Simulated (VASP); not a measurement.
Write the native input for VASP 6.6.1 that does the following.

```yaml
Task: relaxation of cell and atoms
Functional: PBE
Potentials_or_basis: VASP PAW PBE potentials, release 64 (Co, Si)
Cutoff: 600 eV
k_mesh: 20 × 20 × 20
Occupations: gaussian, width 0.1 eV
Spin: no spin polarisation
Dipole_correction: no
Further_INCAR_settings: ALGO = Normal; EDIFF = 1e-06; IBRION = 2; EDIFFG = -0.01; NSW = 100; ISIF = 3
```

The structure of CoSi lies in POSCAR:

```
CoSi
1.0
    2.8522732086      0.0000000000      0.0000000000
    0.0000000000      2.8522732086      0.0000000000
    0.0000000000      0.0000000000      2.6406692787
Co Si
1 1
Direct
    0.5000000000      0.5000000000      0.0000000000
    0.0000000000      0.0000000000      0.5000000000
```

One way to write it, as run:

INCAR

```
SYSTEM = CoSi
  ALGO = Normal
  EDIFF = 1E-6
  EDIFFG = -0.01
  ENCUT = 600
  GGA = PE
  IBRION = 2
  ISIF = 3
  ISMEAR = 0
  LASPH = .TRUE.
  LCHARG = .FALSE.
  LREAL = .FALSE.
  LWAVE = .FALSE.
  NELM = 60
  NSW = 100
  PREC = Accurate
  SIGMA = 0.1
```

KPOINTS

```
k-points
0
G
  20 20 20
  0 0 0
```

Potentials or basis: VASP PAW PBE potentials, release 64 (Co, Si).

Launch:

```sh
$ cat potpaw_PBE.64/Co/POTCAR potpaw_PBE.64/Si/POTCAR > POTCAR
$ mpirun -np 1 vasp_std > vasp.out
```

It gave:

```
Relaxed volume                        : 10.73 Å³/atom
Relaxed cell                          : a = 2.837 Å, b = 2.837 Å, c = 2.666 Å, α = 90.00°, β = 90.00°, γ = 90.00°
Space group after relaxing (to 0.1 Å) : P4/mmm (No. 123)
Energy gained by relaxing             : 0.6 meV/atom
Ionic steps                           : 6
Pressure after relaxing               : -0.1 GPa
Band gap on the k mesh                : zero (an odd number of electrons rules out a gap without spin polarisation)
```

Caveat: the run has no spin polarisation.

Run time: 5.7 min on 1 thread of Intel(R) Xeon(R) Platinum 8375C CPU @ 2.90GHz (Ice Lake), with other jobs on the host, peak memory 0.35 GiB.
